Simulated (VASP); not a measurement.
Ga2Ge2Se3:

```
Ga Ge Se
1.0
     3.85000    0.00000    0.00000
    -1.92500    3.33420    0.00000
     0.00000    0.00000   12.00000
Ga Ge Se
2 2 3
Cartesian
  0.0000 2.2228 5.2440
  0.0000 0.0000 1.2000
  0.0000 0.0000 8.5800
  0.0000 2.2228 9.4200
  1.9250 1.1114 6.0000
  0.0000 2.2228 2.7960
  1.9250 1.1114 0.0000
```

| Quantity | Value |
| --- | --- |
| Program | VASP 6.6.1 |
| Task | relaxation of cell and atoms |
| Functional | PBE |
| Potentials or basis | VASP PAW PBE potentials, release 64 (Ga_d, Ge_d, Se) |
| Cutoff | 600 eV |
| k mesh | 4 × 4 × 1 |
| Occupations | gaussian, width 0.15 eV |
| Spin | no spin polarisation |

At the start: pressure 6.7 GPa; volume 22.01 Å³/atom.

Problem. Where does the relaxation end?

Solution. Over 24 steps the energy falls by 106.0 meV/atom and the volume is 25.99 Å³/atom (+18.1 %); space group P3m1 (No. 156, to 0.1 Å) before and after.

Step by step:
```
step  energy change (eV)  largest force (eV/Å)  pressure (GPa)  volume (Å³)
   1              0.0000                2.2518            6.68       154.04
   2             -0.4537                0.5463           -2.21       175.39
   3             -0.4884                0.8893           -0.76       170.42
   4             -0.5606                0.5106           -0.41       169.36
   5             -0.6136                0.4372            0.11       167.45
   6             -0.6437                0.3798            0.31       167.48
   7             -0.6463                0.3542            0.44       167.48
   8             -0.6713                0.3175            0.00       169.73
   9             -0.6833                0.3427           -0.51       172.67
  10             -0.7028                0.2479            0.03       172.27
  11             -0.7067                0.3150            0.44       172.03
  12             -0.7212                0.1518            0.30       173.83
  13             -0.7261                0.1265            0.19       175.51
  14             -0.7262                0.1516            0.14       175.90
  15             -0.7305                0.1205           -0.14       177.66
  16             -0.7316                0.1076           -0.33       179.09
  17             -0.7346                0.0963           -0.19       179.34
  18             -0.7365                0.0867           -0.03       179.60
  19             -0.7360                0.2107            0.27       180.12
  20             -0.7370                0.1110            0.07       179.80
  21             -0.7388                0.0952            0.11       180.20
  22             -0.7400                0.0833            0.14       180.65
  23             -0.7401                0.1046            0.16       180.88
  24             -0.7418                0.0698           -0.01       181.91
```

Final structure:
```xyz
7
Lattice="3.9406 0.0000 0.0000 -1.9703 3.4126 0.0000 0.0000 0.0000 13.5269" Properties=species:S:1:pos:R:3 pbc="T T T"
Ga    0.0000    2.2751    5.4521
Ga   -1.9703    3.4126    1.5247
Ge    0.0000    0.0000    9.8997
Ge    0.0000    2.2751   10.7236
Se    1.9703    1.1375    6.5253
Se    0.0000    2.2751    3.0605
Se    1.9703    1.1375    0.2836
```

Caveat: the k points lie up to 0.46 Å⁻¹ apart in the final cell; the volume moved by over 15 % at a fixed basis, so the end points are rough; the relaxation stopped at a loose force limit of 0.08 eV/Å, so its end isn't a converged minimum.

The PBE cell relaxation behind this (7 atoms in its input) took 6 min on one MPI rank of AMD EPYC 9R45 (Zen 5). Command: `mpirun -np 1 vasp_std > vasp.out`. The host was shared, so the time is rough.
